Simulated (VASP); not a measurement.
Set up this calculation in VASP 6.6.1, as the native input.

* Task: single point
* Functional: PBE
* Potentials or basis: VASP PAW PBE potentials, release 64 (B, As)
* Cutoff: 500 eV
* k mesh: 6 × 4 × 6
* Occupations: gaussian, width 0.1 eV
* Spin: no spin polarisation
* Dipole correction: no
* Further INCAR settings: ALGO = Normal; EDIFF = 1e-06; NBANDS = 16

The structure of BAs lies in POSCAR:

```
BAs
1.0
    3.4005398729      0.0000000000      0.0000000000
    0.0000000000      4.8090896735      0.0000000000
    0.0000000000      0.0000000000      3.4005398729
B As
2 2
Direct
    0.0000000000      0.0000000000      0.0000000000
    0.5000000000      0.5000000000      0.4999853000
    0.5000000000      0.2500000000      0.0000000000
    0.0000000000      0.7500000000      0.4999853000
```

These files were run (other wordings do the same):

INCAR

```
SYSTEM = BAs
PREC = Accurate
ENCUT = 500
EDIFF = 1E-6
ISMEAR = 0
SIGMA = 0.1
LREAL = .FALSE.
LASPH = .TRUE.
NELM = 120
ALGO = Normal
ISIF = 2
LWAVE = .FALSE.
LCHARG = .FALSE.
GGA = PE
NBANDS = 16
GGA_COMPAT = .FALSE.
```

KPOINTS

```
regular mesh
0
G
  6 4 6
  0 0 0
```

Potentials or basis: VASP PAW PBE potentials, release 64 (B, As).

Command:

```bash
$ cat potpaw_PBE.64/B/POTCAR potpaw_PBE.64/As/POTCAR > POTCAR
$ mpirun -np 1 vasp_std > vasp.out
```

Results of the run:

| Property | Result |
| --- | --- |
| Pressure | 0.6 GPa |
| Band gap on the k mesh | 1.21 eV |

Wall time 36 s on 1 thread of Intel Xeon 8481C, on a shared host, peak memory 0.19 GiB.
